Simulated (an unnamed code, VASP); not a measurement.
## One calculation of Zr3W4Se, two programs

Contents of INCAR:

```
PREC = Accurate
ENCUT = 600
EDIFF = 1E-7
ISMEAR = 0
SIGMA = 0.1
LREAL = False
LASPH = True
NELM = 100
ALGO = Normal
ISIF = 3
LWAVE = False
LCHARG = False
GGA = PE
IBRION = 2
NSW = 100
EDIFFG = -0.01
```

Contents of KPOINTS:

```
Automatic mesh
0
Gamma
  8 8 4
```

Contents of POSCAR:

```
Zr3W4Se
1.0
    3.8503404530      0.0000000000      0.0000000000
    0.0000000000      3.8503404530      0.0000000000
    0.0000000000      0.0000000000      9.9551658199
Zr W Se
3 4 1
Direct
    0.0000000000      0.0000000000      0.7513427370
    0.5000000000      0.5000000000      0.2576999464
    0.5000000000      0.5000000000      0.7573797172
    0.5000000000      0.0000000000      0.0003598256
    0.5000000000      0.0000000000      0.5079104633
    0.0000000000      0.5000000000      0.0003598256
    0.0000000000      0.5000000000      0.5079104633
    0.0000000000      0.0000000000      0.2170380315
```

Input for the unnamed code:

```yaml
crystal:
  lattice:
    - [3.850340453, 0.0, 0.0]
    - [0.0, 3.850340453, 0.0]
    - [0.0, 0.0, 9.9551658199]
  atoms:
    - { symbol: Zr, position: [0.0, 0.0, 0.751342737] }
    - { symbol: Zr, position: [0.5, 0.5, 0.2576999464] }
    - { symbol: Zr, position: [0.5, 0.5, 0.7573797172] }
    - { symbol: W, position: [0.5, 0.0, 0.0003598256] }
    - { symbol: W, position: [0.5, 0.0, 0.5079104633] }
    - { symbol: W, position: [0.0, 0.5, 0.0003598256] }
    - { symbol: W, position: [0.0, 0.5, 0.5079104633] }
    - { symbol: Se, position: [0.0, 0.0, 0.2170380315] }
basis:
  ecutwfc: 420
kpoints:
  mp_grid: { grid: [8, 8, 4] }
hamiltonian:
  xc: pbe
scf:
  occupations: { method: gaussian, width: 0.1 }
output:
  forces: true
  stress: true
  eigenvalues: true
  write_density: true
  write_potential: true
  elf: true
  volumetric_format: npy
relax:
  adjacent_minimum: "off"
  f_tol: 0.01
  max_steps: 80
  cell: { stress_tol: 0.05 }
```

Change from the starting cell: species swapped into the Fe4Te3Se type (P4mm, No. 99).

Alike in both runs: task relaxation of cell and atoms; functional PBE; k mesh 8 × 8 × 4; occupations gaussian, width 0.1 eV; no spin polarisation.

|  | VASP | unnamed code |
| --- | --- | --- |
| version | VASP 6.6.1 | unnamed code |
| potentials or method | VASP PAW PBE potentials, release 64 (Zr_sv, W_sv, Se) | scalar-relativistic, plane waves, PAW |
| plane-wave cutoff (eV) | 600 | 420 |
| valence electrons in the cell | 98 | 108 |

|  | VASP | unnamed code | unnamed code less VASP |
| --- | --- | --- | --- |
| gap on the k mesh at the Fermi level, each at its own relaxed structure (eV) | none | none | - |
| relaxed volume (Å³/atom) | 18.46 | 18.44 | -0.019 |
| relaxed length of the cell vector where the two differ most in proportion (Å) | 3.866 | 3.863 | -0.0033 |

A gap of «none» marks a metal or a gap that the smearing closes. VASP's potentials hold 98 valence electrons a cell and the unnamed code's 108, so a difference there can come from the potentials and not from the codes.

Neither program's run includes spin-orbit coupling.

Time and hardware:

|  | unnamed code | VASP |
| --- | --- | --- |
| wall time | 158 s | not given |
| run on | 1 thread | 1 core |
| processor | Intel Xeon 6975P-C (Granite Rapids) | Intel Xeon 6975P-C (Granite Rapids) |
| launch command | `dft run input.yaml --threads 1 --pin off --max-ram 2560MiB --backend cpu --events-out ev --progress --plain --runs-dir out` | `mpirun -np 1 vasp_std > vasp.out` |

Each run was timed once on a host shared with other jobs, which can slow it. The unnamed code's time covers its whole relaxation, of 6 steps. The unnamed code was a development build.
